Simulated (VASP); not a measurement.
**Si16C16F (a cell with a defect): single point with PBE**

System: Si16C16F (a cell with a defect).

```
Si C F
1.0
     6.18792    0.00000    0.00000
    -3.09396    5.35890    0.00000
     0.00000    0.00000   10.12878
Si C F
16 16 1
Direct
  0.33050 0.15328 0.94048
  0.17117 0.33434 0.43683
  0.99789 0.99867 0.67643
  0.00372 0.99608 0.19814
  0.32865 0.66721 0.93856
  0.17113 0.83218 0.43108
  0.99937 0.51420 0.67869
  0.00127 0.49925 0.19171
  0.84035 0.16242 0.00815
  0.66674 0.33365 0.43630
  0.48118 0.99310 0.68147
  0.50390 0.99915 0.18969
  0.84230 0.66773 0.94161
  0.66603 0.82741 0.43657
  0.49741 0.49763 0.69272
  0.49890 0.49828 0.18763
  0.32435 0.16053 0.74963
  0.17010 0.33360 0.25102
  0.00527 0.99460 0.49123
  0.01362 0.98425 0.02032
  0.32655 0.66359 0.74891
  0.17263 0.83132 0.24978
  0.00382 0.50559 0.49150
  0.00556 0.50695 0.00735
  0.81859 0.17444 0.68045
  0.66457 0.33477 0.24884
  0.49944 0.99702 0.49291
  0.49688 0.99300 0.00298
  0.83417 0.67444 0.75081
  0.66575 0.82745 0.25046
  0.50105 0.49731 0.50393
  0.49769 0.49644 0.99400
  0.91412 0.14167 0.84596
```

| Quantity | Value |
| --- | --- |
| Program | VASP 6.6.1 |
| Task | single point |
| Functional | PBE |
| Potentials or basis | VASP PAW PBE potentials, release 64 (Si, C, F) |
| Cutoff | 520 eV |
| k mesh | 1 × 1 × 1 |
| Occupations | fermi-dirac, width 0.01 eV |
| Spin | no spin polarisation |
| Dipole correction | no |
| Charge | -1 |
| Further INCAR settings | LREAL = Auto; ALGO = Normal; EDIFF = 1e-06; NBANDS = 90; NELECT = 136.0 |

- Largest force: 0.117 eV/Å

Forces on the atoms (eV/Å):
```
Si   0.006 -0.006  0.011
Si   0.003 -0.003  0.002
Si  -0.001  0.000 -0.003
Si  -0.009  0.003 -0.001
Si  -0.002  0.010  0.016
Si  -0.007  0.003  0.014
Si   0.004  0.001 -0.006
Si   0.000 -0.007  0.003
Si  -0.054  0.013  0.098
Si   0.003 -0.004  0.000
Si   0.008  0.004  0.004
Si   0.002  0.005  0.003
Si   0.007  0.000  0.015
Si  -0.004  0.004  0.004
Si   0.000  0.001 -0.002
Si   0.004  0.004  0.011
C   -0.003  0.002 -0.002
C   -0.008 -0.005 -0.009
C    0.009 -0.001 -0.003
C    0.008 -0.014 -0.014
C    0.009  0.007 -0.002
C   -0.009  0.002  0.003
C   -0.003 -0.005  0.006
C    0.002 -0.004 -0.015
C   -0.022 -0.020  0.030
C    0.006 -0.004 -0.002
C   -0.008  0.000 -0.017
C   -0.002  0.000 -0.013
C    0.006 -0.005 -0.001
C    0.001  0.010 -0.011
C   -0.001  0.004 -0.010
C    0.001  0.002 -0.005
F    0.054  0.005 -0.104
```

Levels at points of the mesh, in eV from the Fermi level:
| k point | band 64 | band 65 | band 66 | band 67 | band 68 | band 69 | band 70 | band 71 | band 72 | band 73 |
| --- | --- | --- | --- | --- | --- | --- | --- | --- | --- | --- |
| (0.00, 0.00, 0.00) | -1.85 | -1.57 | -1.29 | -1.28 | -0.23 | 0.22 | 0.64 | 0.81 | 1.11 | 1.54 |

Wall time 87 s on 1 thread of Intel Xeon 8481C (shared host), peak memory 0.4 GiB.

Caveat: the k points lie up to 1.17 Å⁻¹ apart, too coarse for converged energies, forces and pressures; the cell carries a net charge on a neutralising background, which shifts energy and pressure; the cell is charged against a uniform background, so pressure and absolute levels hang on convention.
